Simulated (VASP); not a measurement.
Set up this calculation in VASP 6.6.1, as the native input.

| Item | Value |
| --- | --- |
| Task | single point |
| Functional | PBEsol |
| Potentials or basis | VASP PAW PBE potentials, release 64 (Ir_sv_GW, O) |
| Cutoff | 700 eV |
| k mesh | 8 × 8 × 12 |
| Occupations | gaussian, width 0.1 eV |
| Spin | no spin polarisation |
| Dipole correction | no |
| Further INCAR settings | ALGO = Normal; EDIFF = 1e-06; NBANDS = 38 |

The structure of IrO2 lies in POSCAR:

```
IrO2
1.0
    4.4715934200      0.0000000000      0.0000000000
    0.0000000000      4.4715934200      0.0000000000
    0.0000000000      0.0000000000      3.1537157163
Ir O
2 4
Direct
    0.0000000000      0.0000000000      0.0000000000
    0.5000000000      0.5000000000      0.5000000000
    0.3087893326      0.3087893326      0.0000000000
    0.1912106674      0.8087893326      0.5000000000
    0.6912106674      0.6912106674      0.0000000000
    0.8087893326      0.1912106674      0.5000000000
```

The input as run:

INCAR

```
PREC = Accurate
ENCUT = 700
EDIFF = 1E-6
ISMEAR = 0
SIGMA = 0.1
LREAL = F
LASPH = T
NELM = 120
ALGO = Normal
ISIF = 2
LWAVE = F
LCHARG = F
GGA = PS
NBANDS = 38
GGA_COMPAT = F
```

KPOINTS

```
Automatic mesh
0
Gamma
  8 8 12
```

Potentials or basis: VASP PAW PBE potentials, release 64 (Ir_sv_GW, O).

Launch:

```bash
$ cat potpaw_PBE.64/Ir_sv_GW/POTCAR potpaw_PBE.64/O/POTCAR > POTCAR
$ mpirun -np 1 vasp_std > vasp.out
```

Results of the run:

| Item | Value |
| --- | --- |
| Pressure | -0.3 GPa |
| Largest force | 0.009 eV/Å |
| Band gap on the k mesh | zero (bands 29 and 30 overlap by 1.41 eV) |

Caveat: the PAW data sets were made with another functional, which shifts forces and pressure a little; spin-orbit coupling is left out, which moves the levels of the heavy elements.

Wall time 5.7 min on 1 thread of AMD EPYC 7R43 64-Core Processor (Zen 3), on a shared host, peak memory 0.4 GiB.
